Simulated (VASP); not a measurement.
# Na6N (Pm-3m) in VASP: single point with PBE

Aim: the single point of Na6N with PBE.

All numbers are computed with VASP 6.6.1; they aren't measurements. Logs are shortened: lines on timing, memory, paths and dates and some standing lists are left out, and cuts for length are marked.

### 1 The cell of the first run

It takes space group Pm-3m (No. 221, cubic). The conventional cell has a = 8.093 Å, b = 8.093 Å, c = 8.093 Å, α = 90.00°, β = 90.00°, γ = 90.00°. Within 4.2 Å of Na (site symmetry 4mm) lie 5 Na at 3.17 to 3.48 Å.

The cell was built from a structure type or drawn by symmetry, and may not be a known phase.

### 2 Single point, PBE

The input, INCAR:

```
SYSTEM = Na6N
PREC = Accurate ; ENCUT = 520
EDIFF = 1E-6 ; ISMEAR = 0
SIGMA = 0.1 ; LREAL = .FALSE.
LASPH = .TRUE. ; NELM = 100
ALGO = Fast ; ISIF = 2
LWAVE = .FALSE. ; LCHARG = .FALSE.
GGA = PE ; NBANDS = 32
```

The input, KPOINTS:

```
regular mesh
0
G
  6 6 6
  0 0 0
```

The input, POSCAR:

```
Na6N
1.0
    8.0928564750      0.0000000000      0.0000000000
    0.0000000000      8.0928564750      0.0000000000
    0.0000000000      0.0000000000      8.0928564750
Na N
6 1
Direct
    0.0000000000      0.0000000000      0.3042547929
    0.0000000000      0.0000000000      0.6957452071
    0.3042547929      0.0000000000      0.0000000000
    0.6957452071      0.0000000000      0.0000000000
    0.0000000000      0.3042547929      0.0000000000
    0.0000000000      0.6957452071      0.0000000000
    0.5000000000      0.5000000000      0.5000000000
```

Potentials or basis: VASP PAW PBE potentials, release 64 (Na_pv, N).

Started as:

```bash
> cat potpaw_PBE.64/Na_pv/POTCAR potpaw_PBE.64/N/POTCAR > POTCAR
> mpirun -np 1 vasp_std > vasp.out
```

OUTCAR:

```text
SYSTEM = Na6N
   PREC = Accurate
   ENCUT = 520
   EDIFF = 1E-6
   ISMEAR = 0
   LREAL = .FALSE.
   LASPH = .TRUE.
   NELM = 100
   ISIF = 2
   GGA = PE

 ion  position               nearest neighbor table
   1  0.000  0.000  0.304-
   2  0.000  0.000  0.696-
   3  0.304  0.000  0.000-
   4  0.696  0.000  0.000-
   5  0.000  0.304  0.000-
   6  0.000  0.696  0.000-
   7  0.500  0.500  0.500-

  LATTYP: Found a simple cubic cell.
 ALAT       =     8.0928564750

  Lattice vectors:

 A1 = (   8.0928564750,   0.0000000000,   0.0000000000)
 A2 = (   0.0000000000,   8.0928564750,   0.0000000000)
 A3 = (   0.0000000000,   0.0000000000,   8.0928564750)

Analysis of symmetry for initial positions (statically):
=====================================================================
 Subroutine PRICEL returns:
 Original cell was already a primitive cell.

 Routine SETGRP: Setting up the symmetry group for a
 simple cubic supercell.

 Subroutine GETGRP returns: Found 48 space group operations
 (whereof 48 operations were pure point group operations)
 out of a pool of 48 trial point group operations.

The static configuration has the point symmetry O_h .

Analysis of symmetry for dynamics (positions and initial velocities):
=====================================================================
 Subroutine PRICEL returns:
 Original cell was already a primitive cell.

 Routine SETGRP: Setting up the symmetry group for a
 simple cubic supercell.

 Subroutine GETGRP returns: Found 48 space group operations
 (whereof 48 operations were pure point group operations)
 out of a pool of 48 trial point group operations.

The dynamic configuration has the point symmetry O_h .

 Subroutine INISYM returns: Found 48 space group operations
 (whereof 48 operations are pure point group operations),
 and found     1 'primitive' translations

----------------------------------------------------------------------------------------

                                     Primitive cell

  volume of cell :     530.0362

  direct lattice vectors                    reciprocal lattice vectors
     8.092856475  0.000000000  0.000000000     0.123565765  0.000000000  0.000000000
     0.000000000  8.092856475  0.000000000     0.000000000  0.123565765  0.000000000
     0.000000000  0.000000000  8.092856475     0.000000000  0.000000000  0.123565765

  length of vectors
     8.092856475  8.092856475  8.092856475     0.123565765  0.123565765  0.123565765

  position of ions in fractional coordinates (direct lattice)
     0.000000000  0.000000000  0.304254793
     0.000000000  0.000000000  0.695745207
     0.304254793  0.000000000  0.000000000
     0.695745207  0.000000000  0.000000000
     0.000000000  0.304254793  0.000000000
     0.000000000  0.695745207  0.000000000
     0.500000000  0.500000000  0.500000000

  ion indices of the primitive-cell ions
   primitive index   ion index
                 1           1
                 2           2
                 3           3
                 4           4
                 5           5
                 6           6
                 7           7

----------------------------------------------------------------------------------------

 KPOINTS: regular mesh

Automatic generation of k-mesh.
 Grid dimensions read from file:
 generate k-points for:    6    6    6

 Generating k-lattice:

  Cartesian coordinates                     Fractional coordinates (reciprocal lattice)
     0.020594294  0.000000000  0.000000000     0.166666667  0.000000000  0.000000000
     0.000000000  0.020594294  0.000000000     0.000000000  0.166666667  0.000000000
     0.000000000  0.000000000  0.020594294     0.000000000  0.000000000  0.166666667

  Length of vectors
     0.020594294  0.020594294  0.020594294

  Shift w.r.t. Gamma in fractional coordinates (k-lattice)
     0.000000000  0.000000000  0.000000000

 Subroutine IBZKPT returns following result:
 ===========================================

 Found     20 irreducible k-points:

 Following reciprocal coordinates:
            Coordinates               Weight
  0.000000  0.000000  0.000000      1.000000
  0.166667  0.000000  0.000000      6.000000
  0.333333  0.000000  0.000000      6.000000
  0.500000  0.000000  0.000000      3.000000
  0.166667  0.166667  0.000000     12.000000
  0.333333  0.166667  0.000000     24.000000
[... 12 lines left out ...]
  0.500000  0.500000  0.333333      6.000000
  0.500000  0.500000  0.500000      1.000000
   k-points           NKPTS =     20   k-points in BZ     NKDIM =     20   number of bands    NBANDS=     32
   number of dos      NEDOS =    301   number of ions     NIONS =      7
   total plane-waves  NPLWV = 216000
   dimension x,y,z NGX =    60 NGY =   60 NGZ =   60
   dimension x,y,z NGXF=   120 NGYF=  120 NGZF=  120
   ions per type =               6   1
   NGX,Y,Z   is equivalent  to a cutoff of  12.33, 12.33, 12.33 a.u.
   NGXF,Y,Z  is equivalent  to a cutoff of  24.65, 24.65, 24.65 a.u.
 SYSTEM =  Na6N
   PREC   = accura    normal or accurate (medium, high low for compatibility)
   ISTART =      0    job   : 0-new  1-cont  2-samecut
   ICHARG =      2    charge: 1-file 2-atom 10-const
   ISPIN  =      1    spin polarized calculation?
   LNONCOLLINEAR =      F non collinear calculations
   LSORBIT =      F    spin-orbit coupling
   LASPH  =      T    aspherical Exc in radial PAW
   ENCUT  =  520.0 eV  38.22 Ry    6.18 a.u.  15.05 15.05 15.05*2*pi/ulx,y,z
   NELM   =    100;   NELMIN=  2; NELMDL= -5     # of ELM steps
   EDIFF  = 0.1E-05   stopping-criterion for ELM
   LREAL  =      F    real-space projection
   EDIFFG = 0.1E-04   stopping-criterion for IOM
   NSW    =      0    number of steps for IOM
   IBRION =     -1    ionic relax: 0-MD 1-quasi-New 2-CG
   NFREE  =      0    steps in history (QN), initial steepest desc. (CG)
   ISIF   =      2    stress and relaxation
   ISYM   =      2    0-nonsym 1-usesym 2-fastsym
   POTIM  = 0.5000    time-step for ionic-motion
   TEBEG  =    0.0;   TEEND  =   0.0 temperature during run
   PSTRESS=    0.0 pullay stress
   NELECT =      47.0000    total number of electrons
   NUPDOWN=      -1.0000    fix difference up-down
   EMIN   =  10.00;   EMAX   =-10.00  energy-range for DOS
   EFERMI =   0.00;   METHOD = LEGACY
   ISMEAR =     0;   SIGMA  =   0.10  broadening in eV -4-tet -1-fermi 0-gaus
   EFERMI_NEDOS =   21; number of points for ismear=-14 and -15
   IALGO  =     68    algorithm
   IMIX   =      4    mixing-type and parameters
     AMIX     =   0.40;   BMIX     =  1.00
     AMIX_MAG =   1.60;   BMIX_MAG =  1.00
  volume/ion in A,a.u.               =      75.72       510.98
  Fermi-wavevector in a.u.,A,eV,Ry     =   0.730027  1.379551  7.251082  0.532939
  Thomas-Fermi vector in A             =   1.821895
   LORBIT       =      0    0 simple, 1 ext, 2 COOP (PROOUT), +10 PAW based schemes
   GGA     = PE    functional components
   LHFCALC =     F    Hartree Fock is set to
   AEXX    =    0.0000 exact exchange contribution
   IVDW    =     0    specifies the selected vdW correction
   LEPSILON=     F    determine dielectric tensor
   LRPA    =     F    only Hartree local field effects (RPA)
 non-spin polarized calculation
 RMM-DIIS sequential band-by-band and
 Gauss-broadening in eV      SIGMA  =   0.10
  energy-cutoff  :      520.00
  volume of cell :      530.04
 maximum number of plane-waves:     14328
   NGX = 31   NGY = 31   NGZ = 31

 number of electron      46.9999958 magnetization

 Free energy of the ion-electron system (eV)
  ---------------------------------------------------
  ext. energy  EPLUGINS =         0.00000000
  ---------------------------------------------------
  free energy    TOTEN  =        -6.73342493 eV

  energy without entropy =       -6.58246745  energy(sigma->0) =       -6.65794619

 E-fermi :  -1.8843     XC(G=0):  -4.3064

 val. band max:       -1.8872584940   @ k =   0.3333   0.1667   0.1667
 cond. band min:      -1.8756110874   @ k =   0.5000   0.3333   0.1667
 fundamental gap:      0.0116474066
 Fermi energy:        -1.8842554665

 k-point     1 :       0.0000    0.0000    0.0000
  band No.  band energies     occupation
      1     -27.3340      2.00000
      2     -27.3029      2.00000
      3     -27.3029      2.00000
      4     -27.2952      2.00000
      5     -27.2952      2.00000
      6     -27.2952      2.00000
[... 24 lines left out ...]
     31       1.0161      0.00000
     32       1.0161      0.00000

 k-point     2 :       0.1667    0.0000    0.0000
  band No.  band energies     occupation
      1     -27.3328      2.00000
      2     -27.3074      2.00000
      3     -27.3029      2.00000
      4     -27.2954      2.00000
      5     -27.2954      2.00000
      6     -27.2934      2.00000
[... 24 lines left out ...]
     31       0.6987      0.00000
     32       1.0351      0.00000

 k-point     3 :       0.3333    0.0000    0.0000
  band No.  band energies     occupation
      1     -27.3298      2.00000
      2     -27.3140      2.00000
      3     -27.3029      2.00000
      4     -27.2958      2.00000
      5     -27.2958      2.00000
      6     -27.2936      2.00000
[... 24 lines left out ...]
     31       0.3504      0.00000
     32       1.0333      0.00000

 k-point     4 :       0.5000    0.0000    0.0000
  band No.  band energies     occupation
      1     -27.3273      2.00000
      2     -27.3178      2.00000
      3     -27.3029      2.00000
      4     -27.2961      2.00000
      5     -27.2961      2.00000
      6     -27.2936      2.00000
[... 514 lines left out ...]
     31       0.5637      0.00000
     32       1.0849      0.00000

 k-point    19 :       0.5000    0.5000    0.3333
  band No.  band energies     occupation
      1     -27.3175      2.00000
      2     -27.3173      2.00000
      3     -27.3173      2.00000
      4     -27.2982      2.00000
      5     -27.2978      2.00000
      6     -27.2978      2.00000
[... 24 lines left out ...]
     31       1.1144      0.00000
     32       1.1144      0.00000

 k-point    20 :       0.5000    0.5000    0.5000
  band No.  band energies     occupation
      1     -27.3172      2.00000
      2     -27.3172      2.00000
      3     -27.3172      2.00000
      4     -27.2982      2.00000
      5     -27.2982      2.00000
      6     -27.2982      2.00000
[... 24 lines left out ...]
     31       1.1457      0.00000
     32       1.5849      0.00000

------------------------ aborting loop because EDIFF is reached ----------------------------------------

  FORCE on cell =-STRESS in cart. coord.  units (eV):
  Direction    XX          YY          ZZ          XY          YZ          ZX
  --------------------------------------------------------------------------------------
  -------------------------------------------------------------------------------------
  Total        0.1477733      0.1477733      0.1477733      0.0000000      0.0000000      0.0000000
  in kB        0.4466845      0.4466845      0.4466845      0.0000000      0.0000000      0.0000000
  external PRESSURE =       0.4466845 kB  Pullay stress =       0.0000000 kB

 VOLUME and BASIS-vectors are now :
 -----------------------------------------------------------------------------
  energy-cutoff  :      520.00
  volume of cell :      530.04
      direct lattice vectors                 reciprocal lattice vectors
     8.092856475  0.000000000  0.000000000     0.123565765  0.000000000  0.000000000
     0.000000000  8.092856475  0.000000000     0.000000000  0.123565765  0.000000000
     0.000000000  0.000000000  8.092856475     0.000000000  0.000000000  0.123565765

 POSITION                                       TOTAL-FORCE (eV/Angst)
 -----------------------------------------------------------------------------------
      0.00000      0.00000      2.46229         0.000000      0.000000      0.000814
      0.00000      0.00000      5.63057         0.000000     -0.000000     -0.000814
      2.46229      0.00000      0.00000         0.000814      0.000000      0.000000
      5.63057      0.00000      0.00000        -0.000814     -0.000000      0.000000
      0.00000      2.46229      0.00000         0.000000      0.000814     -0.000000
      0.00000      5.63057      0.00000         0.000000     -0.000814     -0.000000
      4.04643      4.04643      4.04643         0.000000      0.000000      0.000000
 -----------------------------------------------------------------------------------
    total drift:                                0.000000      0.000000     -0.000000

  FREE ENERGIE OF THE ION-ELECTRON SYSTEM (eV)
  ---------------------------------------------------
  free  energy   TOTEN  =        -6.7334249269 eV

  energy  without entropy=       -6.5824674467  energy(sigma->0) =       -6.65794619
```

Wall time 19 min (1 thread of Intel Xeon 6975P-C (Granite Rapids), shared host); peak memory 0.63 GiB.

What came out:

- Free energy: -6.7334 eV
- Pressure: 0.0 GPa
- Band gap on the k mesh: zero (an odd number of electrons rules out a gap without spin polarisation)
